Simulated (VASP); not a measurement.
# TiHg (P4/mmm) in VASP: notebook, part 2 of 2

VASP 6.6.1. The steps go on from the part before.

## Step 4: Electric field gradients, LDA (equal xx and yy strain of +2 %)

Contents of INCAR:

```
SYSTEM = TiHg
PREC = Accurate
ENCUT = 400
EDIFF = 1E-8
ISMEAR = -1
SIGMA = 0.08
LREAL = .False.
LASPH = .True.
NELM = 120
ALGO = Normal
ISIF = 2
LWAVE = .False.
LCHARG = .False.
LEFG = .True.
NBANDS = 19
GGA_COMPAT = .False.
```

Contents of KPOINTS:

```
Automatic mesh
0
Gamma
  14 14 10
  0 0 0
```

Contents of POSCAR:

```
TiHg
1.0
    3.0691800000      0.0000000000      0.0000000000
    0.0000000000      3.0691800000      0.0000000000
    0.0000000000      0.0000000000      4.0410000000
Ti Hg
1 1
Direct
    0.5000000000      0.5000000000      0.5000000000
    0.0000000000      0.0000000000      0.0000000000
```

Potentials or basis: VASP PAW LDA potentials, release 64 (Ti_sv, Hg).

On the command line:

```bash
cat potpaw_LDA.64/Ti_sv/POTCAR potpaw_LDA.64/Hg/POTCAR > POTCAR
mpirun -np 1 vasp_std > vasp.out
```

OUTCAR:

```text
SYSTEM = TiHg
   PREC = Accurate
   ENCUT = 400
   EDIFF = 1E-8
   ISMEAR = -1
   LREAL = .False.
   LASPH = .True.
   NELM = 120
   ISIF = 2

 ion  position               nearest neighbor table
   1  0.500  0.500  0.500-   2 2.97   2 2.97   2 2.97   2 2.97   2 2.97   2 2.97   2 2.97   2 2.97

   2  0.000  0.000  0.000-   1 2.97   1 2.97   1 2.97   1 2.97   1 2.97   1 2.97   1 2.97   1 2.97

  LATTYP: Found a simple tetragonal cell.
 ALAT       =     3.0691800000
 C/A-ratio  =     1.3166383203

  Lattice vectors:

 A1 = (   3.0691800000,   0.0000000000,   0.0000000000)
 A2 = (   0.0000000000,   3.0691800000,   0.0000000000)
 A3 = (   0.0000000000,   0.0000000000,   4.0410000000)

Analysis of symmetry for initial positions (statically):
=====================================================================
 Subroutine PRICEL returns:
 Original cell was already a primitive cell.

 Routine SETGRP: Setting up the symmetry group for a
 simple tetragonal supercell.

[... 716 lines left out ...]
      direct lattice vectors                 reciprocal lattice vectors
     3.069180000  0.000000000  0.000000000     0.325819926  0.000000000  0.000000000
     0.000000000  3.069180000  0.000000000     0.000000000  0.325819926  0.000000000
     0.000000000  0.000000000  4.041000000     0.000000000  0.000000000  0.247463499

 POSITION                                       TOTAL-FORCE (eV/Angst)
 -----------------------------------------------------------------------------------
      1.53459      1.53459      2.02050         0.000000      0.000000      0.000000
      0.00000      0.00000      0.00000         0.000000      0.000000      0.000000
 -----------------------------------------------------------------------------------
    total drift:                               -0.000000      0.000000      0.000000

  FREE ENERGIE OF THE ION-ELECTRON SYSTEM (eV)
  ---------------------------------------------------
  free  energy   TOTEN  =        -9.7592995105 eV

  energy  without entropy=       -9.6984267879  energy(sigma->0) =       -9.72886315

 Electric field gradients (V/A^2)
---------------------------------------------------------------------
 ion       V_xx      V_yy      V_zz      V_xy      V_xz      V_yz
---------------------------------------------------------------------
   1     -12.385   -12.385    24.769     0.000     0.000     0.000
   2      95.435    95.435  -190.871     0.000     0.000     0.000
---------------------------------------------------------------------

 Electric field gradients after diagonalization (V/A^2)
 (convention: |V_zz| > |V_xx| > |V_yy|)
----------------------------------------------------------------------
 ion       V_xx      V_yy      V_zz     asymmetry (V_yy - V_xx)/ V_zz
----------------------------------------------------------------------
   1     -12.385   -12.385    24.769       0.000
   2      95.435    95.435  -190.871       0.000
----------------------------------------------------------------------

           NMR quadrupolar parameters

 Cq : quadrupolar parameter    Cq=e*Q*V_zz/h
 eta: asymmetry parameters     (V_yy - V_xx)/ V_zz
 Q  : nuclear electric quadrupole moment in mb (millibarn)
----------------------------------------------------------------------
 ion       Cq(MHz)       eta       Q (mb)
----------------------------------------------------------------------
   1       0.060       0.000       1.000
   2      -0.462       0.000       1.000
----------------------------------------------------------------------
```

OSZICAR:

```text
N       E                     dE             d eps       ncg     rms          rms(c)
DAV:   1     0.208876736528E+03    0.20888E+03   -0.11179E+04  8280   0.120E+03
DAV:   2     0.352234345916E+01   -0.20535E+03   -0.20011E+03  8325   0.360E+02
DAV:   3    -0.107097979780E+02   -0.14232E+02   -0.14063E+02 13801   0.882E+01
DAV:   4    -0.111243180592E+02   -0.41452E+00   -0.41196E+00  9457   0.122E+01
DAV:   5    -0.111338291298E+02   -0.95111E-02   -0.95092E-02  9698   0.166E+00    0.946E+00
DAV:   6    -0.990595303043E+01    0.12279E+01   -0.51197E+00  8766   0.208E+01    0.326E+00
DAV:   7    -0.979307608788E+01    0.11288E+00   -0.77576E-01  9165   0.831E+00    0.341E+00
DAV:   8    -0.976365732037E+01    0.29419E-01   -0.92209E-02  9180   0.252E+00    0.150E+00
DAV:   9    -0.975929954754E+01    0.43578E-02   -0.99975E-03  9288   0.114E+00    0.143E-01
DAV:  10    -0.975930611557E+01   -0.65680E-05   -0.78420E-04 11290   0.215E-01    0.691E-02
DAV:  11    -0.975930069741E+01    0.54182E-05   -0.19080E-04  9203   0.116E-01    0.152E-02
DAV:  12    -0.975930013506E+01    0.56235E-06   -0.21409E-05  9358   0.453E-02    0.697E-03
DAV:  13    -0.975929952143E+01    0.61363E-06   -0.29242E-06  9433   0.164E-02    0.160E-03
DAV:  14    -0.975929951369E+01    0.77421E-08   -0.12526E-07 10968   0.290E-03    0.823E-04
DAV:  15    -0.975929951052E+01    0.31696E-08   -0.10404E-08  6875   0.103E-03
   1 F= -.97592995E+01 E0= -.97288631E+01  d E =-.608727E-01
```

It took 68 s on 1 thread of Intel Xeon 8481C, shared host; peak memory 0.21 GiB.

Results:

| Quantity | Value |
| --- | --- |
| Free energy | -9.7593 eV |
| Pressure | -9.7 GPa |
| Band gap on the k mesh | zero (bands 12 and 13 overlap by 0.99 eV) |
| Largest electric field gradient by atom | Ti +24.8; Hg -190.9 V/Å² |

Electric field gradients, principal values (V/Å²):
```csv
atom,least,middle,greatest (by size)
1 Ti,-12.385,-12.385,24.769
2 Hg,95.435,95.435,-190.871
```

Caveat: the cell differs from its parent crystal (equal xx and yy strain of +2 %); the cell stands under tension; without QUAD_EFG the Cq values of the log hold for a quadrupole moment of 1 mb, not for the nuclei; spin-orbit coupling is left out, which moves the levels of the heavy elements.
